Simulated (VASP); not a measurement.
# La (P6_3/mmc) in VASP: notebook, part 2 of 2

VASP 6.6.1. Earlier steps stand in the parts before.

### Step 3. Single point, RPBE (36.14 Å³/atom)

This run uses another cell than the first one, of 36.14 Å³/atom.

INCAR

```
SYSTEM = La
PREC = Accurate ; ENCUT = 520
EDIFF = 1E-6 ; ISMEAR = -1
SIGMA = 0.1 ; LREAL = .False.
LASPH = .True. ; NELM = 100
ALGO = Normal ; ISIF = 2
LWAVE = .False. ; LCHARG = .False.
GGA = RP ; NBANDS = 30
```

KPOINTS

```
Automatic mesh
0
Gamma
  13 13 4
  0 0 0
```

POSCAR

```
La
1.0
    3.7314732179      0.0000000000      0.0000000000
   -1.8657366089      3.2315506002      0.0000000000
    0.0000000000      0.0000000000     11.9884250958
La
4
Direct
    1.0000000000      1.0000000000      1.0000000000
    0.0000000000      0.0000000000      0.5000000000
    0.3333333333      0.6666666667      0.7500000000
    0.6666666667      0.3333333333      0.2500000000
```

Potentials or basis: VASP PAW PBE potentials, release 64 (La).

Command:

```bash
$ cat potpaw_PBE.64/La/POTCAR > POTCAR
$ mpirun -np 1 vasp_std > vasp.out
```

OUTCAR:

```text
SYSTEM = La
   PREC = Accurate
   ENCUT = 520
   EDIFF = 1E-6
   ISMEAR = -1
   LREAL = .False.
   LASPH = .True.
   NELM = 100
   ISIF = 2
   GGA = RP

 ion  position               nearest neighbor table
   1  0.000  0.000  0.000-
   2  0.000  0.000  0.500-
   3  0.333  0.667  0.750-
   4  0.667  0.333  0.250-

  LATTYP: Found a hexagonal cell.
 ALAT       =     3.7314732179
 C/A-ratio  =     3.2127860488

  Lattice vectors:

 A1 = (   3.7314732179,   0.0000000000,   0.0000000000)
 A2 = (  -1.8657366089,   3.2315506002,   0.0000000000)
 A3 = (   0.0000000000,   0.0000000000,  11.9884250958)

Analysis of symmetry for initial positions (statically):
=====================================================================
 Subroutine PRICEL returns:
 Original cell was already a primitive cell.

 Routine SETGRP: Setting up the symmetry group for a
 hexagonal supercell.

 Subroutine GETGRP returns: Found 24 space group operations
 (whereof 12 operations were pure point group operations)
 out of a pool of 24 trial point group operations.

The static configuration has the point symmetry D_3d.
 The point group associated with its full space group is D_6h.

Analysis of symmetry for dynamics (positions and initial velocities):
=====================================================================
 Subroutine PRICEL returns:
 Original cell was already a primitive cell.

 Routine SETGRP: Setting up the symmetry group for a
 hexagonal supercell.

 Subroutine GETGRP returns: Found 24 space group operations
 (whereof 12 operations were pure point group operations)
 out of a pool of 24 trial point group operations.

[... 117 lines left out ...]
   NUPDOWN=      -1.0000    fix difference up-down
   EMIN   =  10.00;   EMAX   =-10.00  energy-range for DOS
   EFERMI =   0.00;   METHOD = LEGACY
   ISMEAR =    -1;   SIGMA  =   0.10  broadening in eV -4-tet -1-fermi 0-gaus
   EFERMI_NEDOS =   21; number of points for ismear=-14 and -15
   IALGO  =     38    algorithm
   IMIX   =      4    mixing-type and parameters
     AMIX     =   0.40;   BMIX     =  1.00
     AMIX_MAG =   1.60;   BMIX_MAG =  1.00
  volume/ion in A,a.u.               =      36.14       243.89
  Fermi-wavevector in a.u.,A,eV,Ry     =   1.101221  2.081006 16.499625  1.212688
  Thomas-Fermi vector in A             =   2.237645
   LORBIT       =      0    0 simple, 1 ext, 2 COOP (PROOUT), +10 PAW based schemes
   GGA     = RP    functional components
   LHFCALC =     F    Hartree Fock is set to
   AEXX    =    0.0000 exact exchange contribution
   IVDW    =     0    specifies the selected vdW correction
   LEPSILON=     F    determine dielectric tensor
   LRPA    =     F    only Hartree local field effects (RPA)
 non-spin polarized calculation
  energy-cutoff  :      520.00
  volume of cell :      144.56
 maximum number of plane-waves:      3916
 NGX is ok and might be reduce to    28

 number of electron      43.9999996 magnetization

 Free energy of the ion-electron system (eV)
  ---------------------------------------------------
  ext. energy  EPLUGINS =         0.00000000
  ---------------------------------------------------
  free energy    TOTEN  =       -18.21911376 eV

  energy without entropy =      -18.00503562  energy(sigma->0) =      -18.11207469

 E-fermi :   8.2271     XC(G=0):  -9.5886

 val. band max:        8.2244422749   @ k =   0.3077   0.0769   0.0000
 cond. band min:       8.2330285282   @ k =   0.3077   0.3077   0.5000
 fundamental gap:      0.0085862533
 Fermi energy:         8.2271470186

 k-point     1 :       0.0000    0.0000    0.0000
  band No.  band energies     occupation
      1     -24.6259      2.00000
      2     -24.5161      2.00000
      3     -24.5088      2.00000
      4     -24.3947      2.00000
      5      -9.0952      2.00000
      6      -8.3846      2.00000
[... 781 lines left out ...]
     29       9.7875      0.00000
     30       9.7994      0.00000

 [... further k-points ...]

------------------------ aborting loop because EDIFF is reached ----------------------------------------

  FORCE on cell =-STRESS in cart. coord.  units (eV):
  Direction    XX          YY          ZZ          XY          YZ          ZX
  --------------------------------------------------------------------------------------
  -------------------------------------------------------------------------------------
  Total        1.9660331      1.9660331      1.9943677      0.0000000      0.0000000     -0.0000000
  in kB       21.7895357     21.7895357     22.1035679      0.0000000      0.0000000     -0.0000000
  external PRESSURE =      21.8942131 kB  Pullay stress =       0.0000000 kB

 VOLUME and BASIS-vectors are now :
 -----------------------------------------------------------------------------
  energy-cutoff  :      520.00
  volume of cell :      144.56
      direct lattice vectors                 reciprocal lattice vectors
     3.731473218  0.000000000  0.000000000     0.267990668  0.154724484  0.000000000
    -1.865736609  3.231550600  0.000000000     0.000000000  0.309448969  0.000000000
     0.000000000  0.000000000 11.988425096     0.000000000  0.000000000  0.083413792

 POSITION                                       TOTAL-FORCE (eV/Angst)
 -----------------------------------------------------------------------------------
      0.00000      0.00000      0.00000        -0.000000      0.000000     -0.000000
      0.00000      0.00000      5.99421        -0.000000      0.000000     -0.000000
     -0.00000      2.15437      8.99132         0.000000      0.000000     -0.000000
      1.86574      1.07718      2.99711         0.000000     -0.000000      0.000000
 -----------------------------------------------------------------------------------
    total drift:                               -0.000000      0.000000      0.000000

  FREE ENERGIE OF THE ION-ELECTRON SYSTEM (eV)
  ---------------------------------------------------
  free  energy   TOTEN  =       -18.2191137554 eV

  energy  without entropy=      -18.0050356184  energy(sigma->0) =      -18.11207469
```

stdout:

```text
POSCAR found type information on POSCAR La
 POSCAR found :  1 types and       4 ions
 scaLAPACK will be used
 -----------------------------------------------------------------------------
|                                                                             |
|                                                                             |
|     You enforced a specific xc type in the INCAR file but a different       |
|     I HOPE YOU KNOW WHAT YOU ARE DOING!                                     |
|                                                                             |
 -----------------------------------------------------------------------------

 LDA part: xc-table for (Slater+PW92), standard interpolation
 POSCAR, INCAR and KPOINTS ok, starting setup
 FFT: planning ... GRIDC
 FFT: planning ... GRID_SOFT
 FFT: planning ... GRID
 WAVECAR not read
 entering main loop
```

It took 3.8 min on 1 thread of Intel Xeon 6975P-C (Granite Rapids), shared host; peak memory 0.39 GiB.

Results:

| Property | Result |
| --- | --- |
| Free energy | -18.2191 eV |
| Pressure | 2.2 GPa |
| Band gap on the k mesh | zero (bands 22 and 23 overlap by 1.13 eV) |

Levels at points of the mesh, in eV from the Fermi level:
| k point | band 18 | band 19 | band 20 | band 21 | band 22 | band 23 | band 24 | band 25 | band 26 | band 27 |
| --- | --- | --- | --- | --- | --- | --- | --- | --- | --- | --- |
| (0.00, 0.00, 0.00) | -1.83 | -1.82 | -1.77 | 0.52 | 0.66 | 1.26 | 1.27 | 1.30 | 1.32 | 1.35 |
| (0.00, 0.00, 0.50) | -2.68 | -1.68 | -1.68 | 0.80 | 0.80 | 1.28 | 1.28 | 1.33 | 1.33 | 1.34 |

Caveat: the PAW data sets were made with another functional, which shifts forces and pressure a little; spin-orbit coupling is left out, which moves the levels of the heavy elements.

### Step 4. Single point, RPBE (37.71 Å³/atom)

This run uses another cell than the first one, of 37.71 Å³/atom.

INCAR

```
ALGO     = Normal         # electronic algorithm
EDIFF    = 1E-6           # SCF threshold, eV
ENCUT    = 520            # plane-wave cutoff, eV
GGA      = RP             # functional
ISIF     = 2              # what is computed and relaxed
ISMEAR   = -1             # smearing method
LASPH    = True           # aspherical terms in the spheres
LCHARG   = True           # write CHGCAR
LELF     = True           # ELF
LREAL    = False          # projectors in reciprocal space
LVHAR    = True         
LWAVE    = False          # write WAVECAR
NBANDS   = 30             # bands
NELM     = 60             # most SCF steps
PREC     = Accurate       # precision mode
SIGMA    = 0.1            # smearing width, eV
```

KPOINTS

```
k-points
0
Gamma
  13 13 4
```

POSCAR

```
La
1.0
    3.7847871811      0.0000000000      0.0000000000
   -1.8923935905      3.2777218468      0.0000000000
    0.0000000000      0.0000000000     12.1597114532
La
4
Direct
    1.0000000000      1.0000000000      1.0000000000
    0.0000000000      0.0000000000      0.5000000000
    0.3333333333      0.6666666667      0.7500000000
    0.6666666667      0.3333333333      0.2500000000
```

Command:

```bash
$ cat potpaw_PBE.64/La/POTCAR > POTCAR
$ mpirun -np 1 vasp_std > vasp.out
```

Run time: 4.3 min. Hardware: 1 thread of Intel Xeon 6975P-C (Granite Rapids), shared host; peak memory 0.4 GiB.

It converged, with:

* Free energy: -18.2834 eV
* Pressure: 1.0 GPa
* Band gap on the k mesh: zero (bands 22 and 23 overlap by 1.06 eV)

Levels at points of the mesh, in eV from the Fermi level:
| k point | band 18 | band 19 | band 20 | band 21 | band 22 | band 23 | band 24 | band 25 | band 26 | band 27 |
| --- | --- | --- | --- | --- | --- | --- | --- | --- | --- | --- |
| (0.00, 0.00, 0.00) | -1.87 | -1.87 | -1.72 | 0.49 | 0.62 | 1.25 | 1.26 | 1.28 | 1.29 | 1.34 |
| (0.00, 0.00, 0.50) | -2.74 | -1.65 | -1.65 | 0.81 | 0.81 | 1.20 | 1.20 | 1.31 | 1.32 | 1.33 |

Caveat: the PAW data sets were made with another functional, which shifts forces and pressure a little; spin-orbit coupling is left out, which moves the levels of the heavy elements.

### Step 5. Overview

```tsv
cell	gap on the mesh (eV)	pressure (GPa)
a = 3.677, b = 3.677, c = 11.812 Å, angles 90.0, 90.0, 120.0°, 4 atoms	none	3.5
a = 3.731, b = 3.731, c = 11.988 Å, angles 90.0, 90.0, 120.0°, 4 atoms	none	2.2
a = 3.785, b = 3.785, c = 12.160 Å, angles 90.0, 90.0, 120.0°, 4 atoms	none	1.0
```

Alike in all rows: task single point; level RPBE; potentials or basis VASP PAW PBE potentials, release 64 (La); no spin polarisation; k mesh 13 × 13 × 4; cutoff (eV) 520; smearing fermi-dirac 0.1 eV.

Caveats: the PAW data sets were made with another functional, which shifts forces and pressure a little; spin-orbit coupling is left out, which moves the levels of the heavy elements; the cell stands under pressure (at least some runs).

Absolute energies hang on the potentials; compare differences alone.

The gap in the log of VASP goes by the Fermi energy; the results here count the filled bands.